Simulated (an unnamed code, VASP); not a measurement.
## ScAl3: VASP beside the unnamed code

File INCAR:

```
SYSTEM = ScAl3
PREC = Accurate ; ENCUT = 500
EDIFF = 1E-6 ; ISMEAR = 0
SIGMA = 0.1 ; LREAL = .FALSE.
LASPH = .TRUE. ; NELM = 120
ALGO = Normal ; ISIF = 2
LWAVE = .FALSE. ; LCHARG = .TRUE.
GGA = PS ; LELF = .TRUE.
LVHAR = .TRUE. ; NBANDS = 18
GGA_COMPAT = .FALSE.
```

KPOINTS

```
regular mesh
0
G
  10 10 10
  0 0 0
```

File POSCAR:

```
ScAl3
1.0
    4.1508298867      0.0000000000      0.0000000000
    0.0000000000      4.1508298867      0.0000000000
    0.0000000000      0.0000000000      4.1508298867
Sc Al
1 3
Direct
    0.0000000000      0.0000000000      0.0000000000
    0.5000000000      0.0000000000      0.5000000000
    0.0000000000      0.5000000000      0.5000000000
    0.5000000000      0.5000000000      0.0000000000
```

Input for the unnamed code:

```yaml
crystal:
  lattice:
    - [4.1508298867, 0.0, 0.0]
    - [0.0, 4.1508298867, 0.0]
    - [0.0, 0.0, 4.1508298867]
  atoms:
    - { symbol: Sc, position: [0.0, 0.0, 0.0] }
    - { symbol: Al, position: [0.5, 0.0, 0.5] }
    - { symbol: Al, position: [0.0, 0.5, 0.5] }
    - { symbol: Al, position: [0.5, 0.5, 0.0] }
basis:
  ecutwfc: 420
kpoints:
  mp_grid: { grid: [10, 10, 10] }
hamiltonian:
  xc: pbesol
scf:
  occupations: { method: gaussian, width: 0.1 }
output:
  forces: true
  stress: true
  eigenvalues: true
```

Alike in both runs: task single point; functional PBEsol; k mesh 10 × 10 × 10; occupations gaussian, width 0.1 eV; no spin polarisation.

|  | VASP | unnamed code |
| --- | --- | --- |
| version | VASP 6.6.1 | unnamed code |
| potentials or method | VASP PAW PBE potentials, release 64 (Sc_sv, Al) | scalar-relativistic, plane waves, PAW |
| plane-wave cutoff (eV) | 500 | 420 |
| valence electrons in the cell | 20 | 20 |

```tsv
	VASP	unnamed code	unnamed code less VASP
gap on the k mesh at the Fermi level (eV)	none	none	-
pressure (GPa)	-4.7	-4.7	-0.07
```

VASP's potentials were made for PBE, not for PBEsol. A gap of «none» marks a metal or a gap that the smearing closes.

How long it took:

|  | VASP | unnamed code |
| --- | --- | --- |
| wall time | not given | 3.3 s |
| run on | 1 core | 1 thread |
| processor | Intel Xeon (Emerald Rapids) | Intel Xeon Platinum 8259CL (Skylake/Cascade Lake) |
| launch command | `mpirun -np 1 vasp_std > vasp.out` | `dft run input.yaml --threads 1 --pin off --max-ram 3072MiB --backend cpu --events-out ev --progress --plain --runs-dir out` |

Each time is that of a single run on a host shared with other jobs, which can slow it. A run may also have computed things that aren't shown. The unnamed code was a development build.
